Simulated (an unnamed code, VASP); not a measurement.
# Pb: VASP beside the unnamed code

Contents of POSCAR:

```
Pb
1.0
    0.0000000000      2.4750200000      2.4750200000
    2.4750200000      0.0000000000      2.4750200000
    2.4750200000      2.4750200000      0.0000000000
Pb
1
Direct
    0.0000000000      0.0000000000      0.0000000000
```

Contents of INCAR.step1:

```
SYSTEM = Pb
  ALGO = Normal
  EDIFF = 1E-5
  ENCUT = 520
  GGA = PE
  ISIF = 2
  ISMEAR = -4
  LASPH = .True.
  LCHARG = .False.
  LREAL = .False.
  LWAVE = .True.
  NBANDS = 13
  NELM = 60
  PREC = Accurate
  SIGMA = 0.05
```

Contents of INCAR.step2:

```
SYSTEM = Pb
  AEXX = 0.25
  ALGO = Normal
  EDIFF = 1E-6
  ENCUT = 520
  GGA = PE
  ISIF = 2
  ISMEAR = -4
  ISTART = 1
  LASPH = .True.
  LCHARG = .False.
  LHFCALC = .True.
  LREAL = .False.
  LWAVE = .False.
  NBANDS = 13
  NELM = 60
  PREC = Accurate
  PRECFOCK = Normal
  SIGMA = 0.05
```

File KPOINTS:

```
k-points
0
Gamma
  7 7 7
  0 0 0
```

File input.yaml:

```yaml
crystal:
  lattice:
    - [0.0, 2.47502, 2.47502]
    - [2.47502, 0.0, 2.47502]
    - [2.47502, 2.47502, 0.0]
  atoms:
    - { symbol: Pb, position: [0.0, 0.0, 0.0] }
hamiltonian:
  xc: pbe0
  pseudopotentials: { kind: nc }
kpoints:
  mp_grid: { grid: [7, 7, 7] }
scf:
  occupations: { method: tetrahedron_uncorrected }
  n_extra_bands: 6
output:
  forces: true
  stress: true
  eigenvalues: true
  dos: { projected: false, de: 0.05 }
  write_density: true
  write_potential: true
  elf: true
  volumetric_format: npy
```

Alike in both runs: functional PBE0; k mesh 7 × 7 × 7; no spin polarisation.

|  | VASP | unnamed code |
| --- | --- | --- |
| version | VASP 6.6.1 | unnamed code |
| potentials or method | VASP PAW PBE potentials, release 64 (Pb_d) | unnamed-code NC |
| plane-wave cutoff (eV) | 520 | 850 |
| occupations | tetrahedron | tetrahedron-uncorrected |
| valence electrons in the cell | 14 | 14 |
| task | single point | density of states |

```csv
,VASP,unnamed code,unnamed code less VASP
gap on the k mesh at the Fermi level (eV),none,none,-
pressure (GPa),2.9,3.6,+0.71
```

A gap of «none» marks a metal or a gap that the smearing closes.

Neither program's run includes spin-orbit coupling.

Run times:

- unnamed code: 43 s of wall time on 1 thread of an Arm Neoverse V1, started by `dft run input.yaml --threads 1 --pin off --max-ram 2560MiB --backend cpu --events-out ev --progress --plain --runs-dir out`.

Each run was timed once on a host shared with other jobs, which can slow it. A run may also have computed things that aren't shown. The unnamed code was a development build.
